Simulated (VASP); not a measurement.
Set up this calculation in VASP 6.6.1, as the native input.

```yaml
Task: single point
Functional: PBE
Potentials_or_basis: VASP PAW PBE potentials, release 64 (Nd_3, S), 4f in core
Cutoff: 500 eV
k_mesh: 4 × 4 × 4
Occupations: gaussian, width 0.1 eV
Spin: no spin polarisation
Dipole_correction: no
Mended: yes
Further_INCAR_settings: ALGO = Normal; EDIFF = 1e-06; NBANDS = 33
```

The structure of Nd4S lies in POSCAR:

```
Nd4S
1.0
    5.7803538536      0.0000000000      0.0000000000
    0.0000000000      5.7803538536      0.0000000000
    0.0000000000      0.0000000000      5.7803538536
Nd S
4 1
Direct
    0.5000000000      0.5000000000      0.5000000000
    0.0000000000      0.5000000000      0.5000000000
    0.5000000000      0.0000000000      0.5000000000
    0.5000000000      0.5000000000      0.0000000000
    0.0000000000      0.0000000000      0.0000000000
```

The cell was built from a structure type or drawn by symmetry, and may not be a known phase.

The input as run:

INCAR

```
PREC = Accurate
ENCUT = 500
EDIFF = 1E-6
ISMEAR = 0
SIGMA = 0.1
LREAL = F
LASPH = T
NELM = 200
ALGO = Normal
ISIF = 2
LWAVE = F
LCHARG = T
GGA = PE
LELF = T
LVHAR = T
NBANDS = 33
GGA_COMPAT = F
LMAXMIX = 6
```

KPOINTS

```
Automatic mesh
0
Gamma
  4 4 4
```

Potentials or basis: VASP PAW PBE potentials, release 64 (Nd_3, S), 4f in core.

Run with:

```sh
$ cat potpaw_PBE.64/Nd_3/POTCAR potpaw_PBE.64/S/POTCAR > POTCAR
$ mpirun -np 1 vasp_std > vasp.out
```

It gave:

```yaml
Pressure: 0.2 GPa
Band_gap_on_the_k_mesh: zero (bands 25 and 26 overlap by 1.83 eV)
```

Caveat: spin-orbit coupling is left out, which moves the levels of the heavy elements; the 4f electrons are frozen in the core, so they carry no moment and show no levels; the run has no spin polarisation.

Wall time 84 s on 1 thread of Intel(R) Xeon(R) 6975P-C (Granite Rapids), on a shared host, peak memory 0.27 GiB.
